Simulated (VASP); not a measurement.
Wanted: the native input for a VASP 6.6.1 run.

```yaml
Task: single point
Functional: PBE
Dispersion: D3(BJ)
Potentials_or_basis: VASP PAW PBE potentials, release 64 (Si, C)
Cutoff: 520 eV
k_mesh: 2 × 2 × 2
Occupations: gaussian, width 0.02 eV
Spin: collinear spin, zero start
Starting_moments: "[0.0, 0.0, 0.0, 0.0, 0.0, 0.0, 0.0, 0.0, 0.0, 0.0, 0.0, 0.0, 0.0, 0.0, 0.0, 0.0, 0.0] μB"
Dipole_correction: no
Further_INCAR_settings: ALGO = Normal; EDIFF = 1e-06; NBANDS = 52
```

The structure of Si16C (a cell with a defect) lies in POSCAR:

```
Si16C
1.0
    0.0000000000      5.4300000000      5.4300000000
    5.4300000000      0.0000000000      5.4300000000
    5.4300000000      5.4300000000      0.0000000000
Si C
16 1
Direct
   -0.0041490792      0.0015385820     -0.0075783610
    0.1441691529      0.0565312155      0.1504601289
    0.0006127072     -0.0055506446      0.5130666667
    0.1340503683      0.1293794659      0.6185628913
   -0.0214022099      0.4141631676      0.0555624309
    0.1470286372      0.6358317680      0.0973886740
    0.0277711786      0.5035743094      0.4925568140
    0.1560906077      0.6278443831      0.6393983425
    0.5127390424     -0.0057578269     -0.0046475138
    0.6233570902      0.1241447514      0.1274051565
    0.5085547882     -0.0095945672      0.5006111418
    0.6276182320      0.1230872928      0.6224399632
    0.5162581952      0.4965521179     -0.0117716390
    0.6279281768      0.6194254144      0.1234662983
    0.5242209945      0.4957283610      0.4916248619
    0.6532329650      0.6167300184      0.6150802947
    0.1740269797      0.5419674954      0.9034897790
```

One way to write it, as run:

INCAR

```
  ALGO = Normal
  EDIFF = 1E-6
  ENCUT = 520
  GGA = PE
  GGA_COMPAT = False
  ISIF = 2
  ISMEAR = 0
  ISPIN = 2
  IVDW = 12
  LASPH = True
  LCHARG = False
  LORBIT = 11
  LREAL = False
  LWAVE = False
  MAGMOM = 0 0 0 0 0 0 0 0 0 0 0 0 0 0 0 0 0
  NBANDS = 52
  NELM = 200
  PREC = Accurate
  SIGMA = 0.02
```

KPOINTS

```
k-points
0
Gamma
  2 2 2
```

Potentials or basis: VASP PAW PBE potentials, release 64 (Si, C).

Launch:

```sh
$ cat potpaw_PBE.64/Si/POTCAR potpaw_PBE.64/C/POTCAR > POTCAR
$ mpirun -np 1 vasp_std > vasp.out
```

Results of the run:

```yaml
Pressure: 1.6 GPa
Largest_force: 0.247 eV/Å
Band_gap_on_the_k_mesh: zero (filled and empty bands overlap)
Net_moment: 0.00 μB per cell
Valence_electrons_inside_the_program's_atomic_spheres: Si 1.71, 1.73, 1.70, 1.72, 1.67, 1.65, 1.66, 1.69 (each value once); C 2.47
Dispersion_energy_per_atom: -0.314 eV
```

Caveat: the k points lie up to 0.50 Å⁻¹ apart, too coarse for converged energies and pressures of a metal.

Wall time 13 min on 1 thread of AMD EPYC 7R13 (shared host), peak memory 0.73 GiB.
